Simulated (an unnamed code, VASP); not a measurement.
## InP in VASP and in the unnamed code

```
In P
1.0
     0.00000    2.77198    2.77198
     2.77198    0.00000    2.77198
     2.77198    2.77198    0.00000
In P
1 1
Cartesian
  0.0000 0.0000 0.0000
  2.7720 2.7720 2.7720
```

Alike in both runs: functional PBE; k mesh 14 × 14 × 14; occupations fermi-dirac, width 0.15 eV; no spin polarisation.

The unnamed code relaxed the structure, and its values are those at the end. VASP's run is a single point on that final structure, the one shown.

|  | VASP | unnamed code |
| --- | --- | --- |
| version | VASP 6.6.1 | unnamed code |
| potentials or method | VASP PAW PBE potentials, release 64 (In_d, P) | scalar-relativistic, plane waves, PAW |
| plane-wave cutoff (eV) | 520 | 420 |
| valence electrons in the cell | 18 | 18 |

|  | VASP | unnamed code | unnamed code less VASP |
| --- | --- | --- | --- |
| gap on the k mesh at the Fermi level (eV) | none | none | - |
| pressure (GPa) | 0.0 | 0.0 | +0.03 |

A gap of «none» marks a metal or a gap that the smearing closes.

How long it took:

- unnamed code: 5.8 s of wall time on 1 thread of an AMD EPYC 9R45 (Zen 5), started by `dft run input.yaml --threads 1 --pin off --max-ram 3072MiB --backend cpu --events-out ev --progress --plain --runs-dir out`.

Each time is that of a single run on a host shared with other jobs, which can slow it. The unnamed code's time covers its whole relaxation, of 4 steps. The unnamed code was a development build.
